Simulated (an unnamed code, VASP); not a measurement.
**Two plane-wave programs on GeAu2**

```
Ge Au
1.0
     0.00000    3.92459    3.92459
     3.92459    0.00000    3.92459
     3.92459    3.92459    0.00000
Ge Au
2 4
Direct
  0.50000 0.50000 0.50000
  0.75000 0.75000 0.75000
  0.12500 0.12500 0.12500
  0.62500 0.12500 0.12500
  0.12500 0.12500 0.62500
  0.12500 0.62500 0.12500
```

Alike in both runs: functional PBE; k mesh 8 × 8 × 8; occupations gaussian, width 0.01 eV; no spin polarisation.

The unnamed code relaxed the structure, and its values are those at the end. VASP's run is a single point on that final structure, the one shown.

|  | VASP | unnamed code |
| --- | --- | --- |
| version | VASP 6.6.1 | unnamed code |
| potentials or method | VASP PAW PBE potentials, release 64 (Ge_d, Au) | scalar-relativistic, plane waves, PAW |
| plane-wave cutoff (eV) | 520 | 420 |
| valence electrons in the cell | 72 | 104 |

|  | VASP | unnamed code | unnamed code less VASP |
| --- | --- | --- | --- |
| gap on the k mesh at the Fermi level (eV) | 0.10 | 0.10 | 0.000 |
| least direct gap on the mesh (eV) | 0.21 | 0.21 | -0.002 |
| pressure (GPa) | -0.2 | 0.0 | +0.17 |

The functional is the same, so the differences come from potentials, cutoffs and numerics. VASP's potentials hold 72 valence electrons a cell and the unnamed code's 104, so a difference there can come from the potentials and not from the codes.

Spin-orbit coupling is off throughout.

Cost of the runs:

|  | unnamed code | VASP |
| --- | --- | --- |
| wall time | 43 s | not given |
| run on | 1 thread | 1 core |
| processor | Intel Xeon Platinum 8375C (Ice Lake) | AMD EPYC 9R45 (Zen 5) |
| launch command | `dft run input.yaml --threads 1 --pin off --max-ram 2560MiB --backend cpu --events-out ev --progress --plain --runs-dir out` | `mpirun -np 1 vasp_std > vasp.out` |

Each run was timed once on a host shared with other jobs, which can slow it. The unnamed code's time covers its whole relaxation, of 4 steps. The unnamed code was a development build.
